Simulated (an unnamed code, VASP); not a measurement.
**Two plane-wave programs on Li**

POSCAR

```
Li
1.0
   -1.7546500000      1.7546500000      1.7546500000
    1.7546500000     -1.7546500000      1.7546500000
    1.7546500000      1.7546500000     -1.7546500000
Li
1
Direct
    0.0000000000      0.0000000000      0.0000000000
```

File INCAR.step1:

```
ALGO = Normal ; EDIFF = 1E-5
ENCUT = 600 ; GGA = PE
ISMEAR = -1 ; LASPH = T
LCHARG = F ; LREAL = F
LWAVE = T ; NBANDS = 8
NELM = 80 ; PREC = Accurate
SIGMA = 0.05
```

Contents of INCAR.step2:

```
AEXX = 0.2 ; AGGAC = 0.81
AGGAX = 0.72 ; ALDAC = 0.19
ALGO = Normal ; EDIFF = 1E-6
EDIFFG = -0.01 ; ENCUT = 600
GGA = B3 ; IBRION = 2
ISIF = 3 ; ISMEAR = -1
ISTART = 1 ; LASPH = T
LCHARG = F ; LHFCALC = T
LREAL = F ; LWAVE = F
NELM = 80 ; NSW = 60
PREC = Accurate ; PRECFOCK = Normal
SIGMA = 0.05
```

Contents of KPOINTS:

```
k-points
0
Gamma
  6 6 6
```

The input input.yaml:

```yaml
crystal:
  lattice:
    - [-1.75465, 1.75465, 1.75465]
    - [1.75465, -1.75465, 1.75465]
    - [1.75465, 1.75465, -1.75465]
  atoms:
    - { symbol: Li, position: [0.0, 0.0, 0.0] }
hamiltonian:
  xc: b3lyp
  pseudopotentials: { kind: paw }
kpoints:
  mp_grid: { grid: [6, 6, 6] }
scf:
  occupations: { method: fermi_dirac, width: 0.05 }
output:
  forces: true
  stress: true
  write_density: true
  write_potential: true
  elf: true
  volumetric_format: npy
relax:
  f_tol: 0.01
  max_steps: 40
  cell: { stress_tol: 0.05 }
```

Alike in both runs: task relaxation of cell and atoms; functional B3LYP; k mesh 6 × 6 × 6; occupations fermi-dirac, width 0.05 eV; no spin polarisation.

|  | VASP | unnamed code |
| --- | --- | --- |
| version | VASP 6.6.1 | unnamed code |
| potentials or method | VASP PAW PBE potentials, release 64 (Li_sv) | unnamed-code PAW |
| plane-wave cutoff (eV) | 600 | 420 |
| valence electrons in the cell | 3 | 3 |

VASP gave:

- gap on the k mesh at the Fermi level, each at its own relaxed structure (eV): none
- relaxed volume (Å³/atom): 20.21
- relaxed length of the cell vector where the two differ most in proportion (Å): 2.972

**Question.** What did the unnamed code give for the same quantities?

**Answer.** gap on the k mesh at the Fermi level, each at its own relaxed structure (eV): none; relaxed volume (Å³/atom): 20.47; relaxed length of the cell vector where the two differ most in proportion (Å): 2.985.

VASP's potentials were made for PBE, not for B3LYP. A gap of «none» marks a metal or a gap that the smearing closes.

The k mesh is coarse, so the values compare programs but aren't converged. Noted on VASP's run: the cutoff is under 1.25 times that of the potentials, so the pressure is a little rough. Noted on the unnamed code's run: the potentials were made for another functional, which shifts forces and pressure; the plane-wave basis is chosen anew once the cell has moved, so the energies of steps on either side of that aren't comparable.

Time and hardware:

|  | VASP | unnamed code |
| --- | --- | --- |
| wall time | not given | 17 s |
| run on | 1 core | 2 threads |
| processor | Intel Xeon Platinum 8375C (Ice Lake) | Intel Xeon at 2.7 GHz |
| launch command | `mpirun -np 1 vasp_std > vasp.out` | `dft run input.yaml --threads 2 --pin off --max-ram 5632MiB --backend cpu --events-out ev --progress --plain --runs-dir out` |

Each run was timed once on a shared host, so it is rough. The unnamed code's time covers its whole relaxation, of 4 steps. The unnamed code was a development build. These times show the scale of the cost.
